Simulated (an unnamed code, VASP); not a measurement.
## Two plane-wave programs on CdF2

The input INCAR:

```
PREC     = Accurate       # precision mode
ENCUT    = 600            # plane-wave cutoff, eV
EDIFF    = 1E-6           # SCF threshold, eV
ISMEAR   = 0              # smearing method
SIGMA    = 0.15           # smearing width, eV
LREAL    = F              # projectors in reciprocal space
LASPH    = T              # aspherical terms in the spheres
NELM     = 80             # most SCF steps
ALGO     = Normal         # electronic algorithm
ISIF     = 3              # what is computed and relaxed
LWAVE    = F              # write WAVECAR
LCHARG   = F              # write CHGCAR
GGA      = PE             # functional
IBRION   = 2              # ionic algorithm
NSW      = 36             # ionic steps
EDIFFG   = -0.08          # ionic threshold
```

Contents of KPOINTS:

```
Automatic mesh
0
Gamma
  3 3 4
```

Contents of POSCAR:

```
CdF2
1.0
    5.0588869300      0.0000000000      0.0000000000
    0.0000000000      5.0588869300      0.0000000000
    0.0000000000      0.0000000000      3.2961008700
Cd F
2 4
Direct
    0.0000000000      0.0000000000      0.0000000000
    0.5000000000      0.5000000000      0.5000000000
    0.3049161400      0.3049161400      0.0000000000
    0.1950838600      0.8049161400      0.5000000000
    0.6950838600      0.6950838600      0.0000000000
    0.8049161400      0.1950838600      0.5000000000
```

Input for the unnamed code:

```yaml
crystal:
  lattice:
    - [5.05888693, 0.0, 0.0]
    - [0.0, 5.05888693, 0.0]
    - [0.0, 0.0, 3.29610087]
  atoms:
    - { symbol: Cd, position: [0.0, 0.0, 0.0] }
    - { symbol: Cd, position: [0.5, 0.5, 0.5] }
    - { symbol: F, position: [0.30491614, 0.30491614, 0.0] }
    - { symbol: F, position: [0.19508386, 0.80491614, 0.5] }
    - { symbol: F, position: [0.69508386, 0.69508386, 0.0] }
    - { symbol: F, position: [0.80491614, 0.19508386, 0.5] }
basis:
  ecutwfc: 420
kpoints:
  mp_grid: { grid: [3, 3, 4] }
hamiltonian:
  xc: pbe
scf:
  occupations: { method: gaussian, width: 0.15 }
  lower_state_search: "off"
output:
  forces: true
  stress: true
  eigenvalues: true
relax:
  adjacent_minimum: "off"
  f_tol: 0.08
  max_steps: 16
  cell: { stress_tol: 0.8 }
```

Change from the starting cell: species swapped into the MnO2 type (P4_2/mnm, No. 136).

Alike in both runs: task relaxation of cell and atoms; functional PBE; k mesh 3 × 3 × 4; occupations gaussian, width 0.15 eV; no spin polarisation.

|  | VASP | unnamed code |
| --- | --- | --- |
| version | VASP 6.6.1 | unnamed code |
| potentials or method | VASP PAW PBE potentials, release 64 (Cd, F), cutoff 600 eV | scalar-relativistic, plane waves, PAW |
| valence electrons in the cell | 52 | 68 |

The unnamed code gave:

```
gap on the k mesh at the Fermi level, each at its own relaxed structure (eV) : 2.94
relaxed volume (Å³/atom)                                                     : 15.97
relaxed length of the cell vector where the two differ most in proportion (Å)              : 5.206
```

Task: Estimate VASP's values.

Result: gap on the k mesh at the Fermi level, each at its own relaxed structure (eV): 2.87; relaxed volume (Å³/atom): 16.19; relaxed length of the cell vector where the two differ most in proportion (Å): 5.230.

VASP's potentials hold 52 valence electrons a cell and the unnamed code's 68, so a difference there can come from the potentials and not from the codes.

The k mesh is coarse, so the values compare programs but aren't converged. Noted on VASP's run: the volume moved by over 15 %.

How long it took:

- unnamed code: 31 s of wall time on 1 thread of an Intel Xeon at 2.5 GHz (Skylake/Cascade Lake), started by `dft run input.yaml --threads 1 --pin off --max-ram 2560MiB --backend cpu --events-out ev --progress --plain --runs-dir out`.

Each run was timed once on a host shared with other jobs, which can slow it. The unnamed code's time covers its whole relaxation, of 6 steps. The unnamed code was a development build. These times show the scale of the cost.
